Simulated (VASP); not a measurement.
# N (Im-3m) in VASP: further runs, part 2 of 2

VASP 6.6.1. Earlier steps stand in the parts before.

## Step 3: Single point, r2SCAN

This run uses another cell than the first one, of 7.24 Å³/atom, 1.042 times its volume.

POSCAR

```
N
1.0
   -1.2185169242      1.2185169242      1.2185169242
    1.2185169242     -1.2185169242      1.2185169242
    1.2185169242      1.2185169242     -1.2185169242
N
1
Direct
    0.0000000000      0.0000000000      0.0000000000
```

INCAR.step1

```
  PREC = Accurate
  ENCUT = 660
  ISMEAR = -1
  SIGMA = 0.05
  LREAL = False
  LASPH = True
  NELM = 120
  NBANDS = 8
  GGA = PE
  ALGO = Normal
  EDIFF = 1E-5
  LWAVE = True
  LCHARG = False
  GGA_COMPAT = False
```

INCAR.step2

```
  PREC = Accurate
  ENCUT = 660
  EDIFF = 1E-6
  ISMEAR = -1
  SIGMA = 0.05
  LREAL = False
  LASPH = True
  NELM = 120
  ALGO = Normal
  ISIF = 2
  LWAVE = False
  LCHARG = True
  METAGGA = R2SCAN
  LMIXTAU = True
  LELF = True
  LVHAR = True
  NBANDS = 8
  ISTART = 1
  GGA_COMPAT = False
```

KPOINTS

```
regular mesh
0
Gamma
  16 16 16
```

Potentials or basis: VASP PAW PBE potentials, release 64 (N).

Started as:

```bash
> cat potpaw_PBE.64/N/POTCAR > POTCAR
> cp INCAR.step1 INCAR
> mpirun -np 1 vasp_std > vasp.out
> cp INCAR.step2 INCAR
> mpirun -np 1 vasp_std > vasp.out
```

OUTCAR:

```text
PREC = Accurate
   ENCUT = 660
   EDIFF = 1E-6
   ISMEAR = -1
   LREAL = False
   LASPH = True
   NELM = 120
   ISIF = 2
   METAGGA = R2SCAN
   ISTART = 1

 ion  position               nearest neighbor table
   1  0.000  0.000  0.000-

  LATTYP: Found a body centered cubic cell.
 ALAT       =     2.4370338484

  Lattice vectors:

 A1 = (  -1.2185169242,   1.2185169242,   1.2185169242)
 A2 = (   1.2185169242,  -1.2185169242,   1.2185169242)
 A3 = (   1.2185169242,   1.2185169242,  -1.2185169242)

Analysis of symmetry for initial positions (statically):
=====================================================================
 Subroutine PRICEL returns:
 Original cell was already a primitive cell.

 Routine SETGRP: Setting up the symmetry group for a
 body centered cubic supercell.

 Subroutine GETGRP returns: Found 48 space group operations
 (whereof 48 operations were pure point group operations)
 out of a pool of 48 trial point group operations.

The static configuration has the point symmetry O_h .

Analysis of symmetry for dynamics (positions and initial velocities):
=====================================================================
 Subroutine PRICEL returns:
 Original cell was already a primitive cell.

 Routine SETGRP: Setting up the symmetry group for a
 body centered cubic supercell.

 Subroutine GETGRP returns: Found 48 space group operations
 (whereof 48 operations were pure point group operations)
 out of a pool of 48 trial point group operations.

The dynamic configuration has the point symmetry O_h .

 Subroutine INISYM returns: Found 48 space group operations
 (whereof 48 operations are pure point group operations),
 and found     1 'primitive' translations

----------------------------------------------------------------------------------------

                                     Primitive cell

  volume of cell :       7.2369

[... 102 lines left out ...]
   EFERMI_NEDOS =   21; number of points for ismear=-14 and -15
   IALGO  =     38    algorithm
   IMIX   =      4    mixing-type and parameters
     AMIX     =   0.40;   BMIX     =  1.00
     AMIX_MAG =   1.60;   BMIX_MAG =  1.00
  volume/ion in A,a.u.               =       7.24        48.84
  Fermi-wavevector in a.u.,A,eV,Ry     =   1.447260  2.734925 28.498245  2.094562
  Thomas-Fermi vector in A             =   2.565235
   LORBIT       =      0    0 simple, 1 ext, 2 COOP (PROOUT), +10 PAW based schemes
   METAGGA = R2SCAN    functional components
   LHFCALC =     F    Hartree Fock is set to
   AEXX    =    0.0000 exact exchange contribution
   IVDW    =     0    specifies the selected vdW correction
   LEPSILON=     F    determine dielectric tensor
   LRPA    =     F    only Hartree local field effects (RPA)
 non-spin polarized calculation
  energy-cutoff  :      660.00
  volume of cell :        7.24
 maximum number of plane-waves:       321
 NGX is ok and might be reduce to    18
   NGX =  9   NGY =  9   NGZ =  9

 number of electron       5.0000000 magnetization

 Free energy of the ion-electron system (eV)
  ---------------------------------------------------
  ext. energy  EPLUGINS =         0.00000000
  ---------------------------------------------------
  free energy    TOTEN  =        -4.63093842 eV

  energy without entropy =       -4.62700552  energy(sigma->0) =       -4.62897197

 E-fermi :   5.6282     XC(G=0): -13.7124

 val. band max:        5.6127605692   @ k =  -0.3125   0.3125   0.2500
 cond. band min:       5.6597035486   @ k =  -0.3750   0.4375   0.1250
 fundamental gap:      0.0469429795
 Fermi energy:         5.6281529491

 k-point     1 :       0.0000    0.0000    0.0000
  band No.  band energies     occupation
      1     -15.8955      2.00000
      2      10.3935      0.00000
      3      10.3935      0.00000
      4      10.3935      0.00000
      5      32.2025      0.00000
      6      40.9569      0.00000
      7      40.9569      0.00000
      8      40.9569      0.00000
[... 243 lines left out ...]
 k-point    24 :       0.2500    0.1875    0.0000
  band No.  band energies     occupation
      1     -10.2833      2.00000
      2       1.6828      2.00000
      3       5.5498      1.65490
      4       8.9828      0.00000
      5      30.1182      0.00000
      6      31.4228      0.00000
      7      35.4213      0.00000
      8      43.9704      0.00000

 [... further k-points ...]
[... 5 lines left out ...]
  --------------------------------------------------------------------------------------
  -------------------------------------------------------------------------------------
  Total       -0.1325421     -0.1325421     -0.1325421      0.0000000      0.0000000      0.0000000
  in kB      -29.3433536    -29.3433536    -29.3433536      0.0000000      0.0000000      0.0000000
  external PRESSURE =     -29.3433536 kB  Pullay stress =       0.0000000 kB

 VOLUME and BASIS-vectors are now :
 -----------------------------------------------------------------------------
  energy-cutoff  :      660.00
  volume of cell :        7.24
      direct lattice vectors                 reciprocal lattice vectors
    -1.218516924  1.218516924  1.218516924     0.000000000  0.410334883  0.410334883
     1.218516924 -1.218516924  1.218516924     0.410334883  0.000000000  0.410334883
     1.218516924  1.218516924 -1.218516924     0.410334883  0.410334883  0.000000000

 POSITION                                       TOTAL-FORCE (eV/Angst)
 -----------------------------------------------------------------------------------
      0.00000      0.00000      0.00000        -0.000000      0.000000      0.000000
 -----------------------------------------------------------------------------------
    total drift:                                0.000000      0.000000      0.000000

  FREE ENERGIE OF THE ION-ELECTRON SYSTEM (eV)
  ---------------------------------------------------
  free  energy   TOTEN  =        -4.6309384216 eV

  energy  without entropy=       -4.6270055235  energy(sigma->0) =       -4.62897197
```

OUTCAR.step1:

```text
PREC = Accurate
   ENCUT = 660
   ISMEAR = -1
   LREAL = False
   LASPH = True
   NELM = 120
[... 479 lines left out ...]
 POSITION                                       TOTAL-FORCE (eV/Angst)
 -----------------------------------------------------------------------------------
      0.00000      0.00000      0.00000        -0.000000      0.000000     -0.000000
 -----------------------------------------------------------------------------------
    total drift:                                0.000000     -0.000000      0.000000

  FREE ENERGIE OF THE ION-ELECTRON SYSTEM (eV)
  ---------------------------------------------------
  free  energy   TOTEN  =        -4.0707849653 eV

  energy  without entropy=       -4.0666054488  energy(sigma->0) =       -4.06869521
```

OSZICAR.step1:

```text
N       E                     dE             d eps       ncg     rms          rms(c)
DAV:   1     0.287710183335E+01    0.28771E+01   -0.29792E+03  2456   0.654E+02
DAV:   2    -0.403516605651E+01   -0.69123E+01   -0.65122E+01  3080   0.999E+01
DAV:   3    -0.406882628280E+01   -0.33660E-01   -0.33232E-01  2752   0.564E+00
DAV:   4    -0.406883706904E+01   -0.10786E-04   -0.10786E-04  3280   0.111E-01
DAV:   5    -0.406883707191E+01   -0.28697E-08   -0.29589E-08  2824   0.106E-03    0.952E-01
DAV:   6    -0.406945568903E+01   -0.61862E-03   -0.27575E-03  2912   0.418E-01    0.543E-01
DAV:   7    -0.407066461996E+01   -0.12089E-02   -0.25586E-03  2792   0.409E-01    0.924E-02
DAV:   8    -0.407078491151E+01   -0.12029E-03   -0.12282E-04  2680   0.104E-01    0.906E-03
DAV:   9    -0.407078496533E+01   -0.53821E-07   -0.74713E-07  1376   0.976E-03
   1 F= -.40707850E+01 E0= -.40686952E+01  d E =-.417952E-02
```

Run time: 53 s. Hardware: 1 thread of Intel Xeon 8259CL, shared host; peak memory 0.12 GiB.

What came out:

```
Free energy : -4.6309 eV
Pressure    : -2.9 GPa
```

Caveat: the PAW data sets were made with another functional, which shifts forces and pressure a little.
